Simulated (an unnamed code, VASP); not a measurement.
One calculation of WS2, two programs

Contents of INCAR:

```
SYSTEM = WS2
PREC = Accurate ; ENCUT = 520
EDIFF = 1E-6 ; ISMEAR = 0
SIGMA = 0.05 ; LREAL = .FALSE.
LASPH = .TRUE. ; NELM = 80
ALGO = Normal ; ISIF = 2
LWAVE = .FALSE. ; LCHARG = .TRUE.
GGA = PS ; LELF = .TRUE.
LVHAR = .TRUE. ; NBANDS = 35
```

KPOINTS

```
Automatic mesh
0
G
  12 12 2
  0 0 0
```

POSCAR

```
WS2
1.0
    3.1458813836      0.0000000000      0.0000000000
   -1.5729406918      2.7244131955      0.0000000000
    0.0000000000      0.0000000000     23.9798877606
W S
2 4
Direct
    0.3333333333      0.6666666667      0.6345758579
    0.6666666667      0.3333333333      0.3654241421
    0.3333333333      0.6666666667      0.2989469828
    0.6666666667      0.3333333333      0.5680493466
    0.3333333333      0.6666666667      0.4319506534
    0.6666666667      0.3333333333      0.7010530172
```

Input for the unnamed code:

```yaml
crystal:
  lattice:
    - [3.1458813836, 0.0, 0.0]
    - [-1.5729406918, 2.7244131955, 0.0]
    - [0.0, 0.0, 23.9798877606]
  atoms:
    - { symbol: W, position: [0.3333333333, 0.6666666667, 0.6345758579] }
    - { symbol: W, position: [0.6666666667, 0.3333333333, 0.3654241421] }
    - { symbol: S, position: [0.3333333333, 0.6666666667, 0.2989469828] }
    - { symbol: S, position: [0.6666666667, 0.3333333333, 0.5680493466] }
    - { symbol: S, position: [0.3333333333, 0.6666666667, 0.4319506534] }
    - { symbol: S, position: [0.6666666667, 0.3333333333, 0.7010530172] }
basis:
  ecutwfc: 420
kpoints:
  mp_grid: { grid: [12, 12, 2] }
hamiltonian:
  xc: pbesol
scf:
  occupations: { method: gaussian, width: 0.05 }
output:
  forces: true
  stress: true
  eigenvalues: true
```

Change from the starting cell: strain +0.0175 x Voigt [0, 0, 1, 0, 0, 0], atoms carried along.

Alike in both runs: task single point; functional PBEsol; k mesh 12 × 12 × 2; occupations gaussian, width 0.05 eV; no spin polarisation.

```csv
,VASP,unnamed code
version,VASP 6.6.1,unnamed code
potentials or method,"VASP PAW PBE potentials, release 64 (W_sv, S)","scalar-relativistic, plane waves, PAW"
plane-wave cutoff (eV),520,420
valence electrons in the cell,52,52
```

```csv
,VASP,unnamed code,unnamed code less VASP
gap on the k mesh at the Fermi level (eV),1.59,1.58,-0.012
least direct gap on the mesh (eV),1.98,1.97,-0.004
rms of the force components (eV/Å),0.243,0.253,+0.0099
```

VASP's potentials were made for PBE, not for PBEsol. Atom by atom the forces differ by 0.010 eV/Å (rms over components). With one functional, cell and mesh, what is left measures potentials, basis and numerics.

Spin-orbit coupling is off throughout.

Run times:

|  | unnamed code | VASP |
| --- | --- | --- |
| wall time | 10 s | not given |
| run on | 1 thread | 1 core |
| processor | Intel Xeon Platinum 8488C (Sapphire Rapids) | Intel Xeon 6975P-C (Granite Rapids) |
| launch command | `dft run input.yaml --threads 1 --pin off --max-ram 2560MiB --backend cpu --events-out ev --progress --plain --runs-dir out` | `mpirun -np 1 vasp_std > vasp.out` |

Each time is that of a single run on a shared host, so it is rough. A time includes anything else that the run computed. The unnamed code was a development build.
